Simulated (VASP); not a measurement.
Wanted: the native input for a VASP 6.6.1 run.

| Property | Result |
| --- | --- |
| Task | single point |
| Functional | PBEsol |
| Potentials or basis | VASP PAW PBE potentials, release 64 (Zn, H) |
| Cutoff | 400 eV |
| k mesh | 2 × 2 × 2 |
| Occupations | fermi-dirac, width 0.05 eV |
| Spin | no spin polarisation |
| Dipole correction | no |
| Further INCAR settings | ALGO = Normal; EDIFF = 1e-06; NBANDS = 84 |

The structure of Zn12H (a cell with a defect) lies in POSCAR:

```
Zn12H
1.0
    5.3200000000      0.0000000000      0.0000000000
   -3.9900000000      6.9108830000      0.0000000000
    0.0000000000      0.0000000000      4.9369600000
Zn H
12 1
Direct
    0.0601764387      0.0170021689     -0.1344957221
    0.1689752143      0.1882827419      0.3430248574
   -0.0178743837      0.3845384157      0.0516309632
    0.1865806872      0.5594509414      0.5411427275
    0.0169509767      0.7095185955     -0.0313958387
    0.0896551803      0.8495151777      0.4751101893
    0.5467917651     -0.0086385488      0.1581945165
    0.7616470932      0.2270332170      0.6215160747
    0.5254495114      0.3827296743     -0.0617991639
    0.6787939946      0.5183418675      0.4709780918
    0.4976009908      0.6770770103     -0.0138344244
    0.6741404550      0.8534654689      0.5423783057
    0.4500270849     -0.0254526086      0.6022329531
```

The input as run:

INCAR

```
PREC     = Accurate       # precision mode
ENCUT    = 400            # plane-wave cutoff, eV
EDIFF    = 1E-6           # SCF threshold, eV
ISMEAR   = -1             # smearing method
SIGMA    = 0.05           # smearing width, eV
LREAL    = False          # projectors in reciprocal space
LASPH    = True           # aspherical terms in the spheres
NELM     = 120            # most SCF steps
ALGO     = Normal         # electronic algorithm
ISIF     = 2              # what is computed and relaxed
LWAVE    = False          # write WAVECAR
LCHARG   = False          # write CHGCAR
GGA      = PS             # functional
NBANDS   = 84             # bands
GGA_COMPAT= False
```

KPOINTS

```
regular mesh
0
Gamma
  2 2 2
```

Potentials or basis: VASP PAW PBE potentials, release 64 (Zn, H).

Launch:

```sh
$ cat potpaw_PBE.64/Zn/POTCAR potpaw_PBE.64/H/POTCAR > POTCAR
$ mpirun -np 1 vasp_std > vasp.out
```

Results of the run:

| Quantity | Value |
| --- | --- |
| Pressure | 3.1 GPa |
| Largest force | 1.989 eV/Å |
| Band gap on the k mesh | zero (an odd number of electrons rules out a gap without spin polarisation) |

Caveat: the k points lie up to 0.64 Å⁻¹ apart, too coarse for converged energies and pressures of a metal; the atoms stand as in a frame of molecular dynamics; the PAW data sets were made with another functional, which shifts forces and pressure a little.

It took 2.4 min on 1 thread of Intel(R) Xeon(R) Processor (Emerald Rapids), with other jobs on the host, peak memory 0.25 GiB.
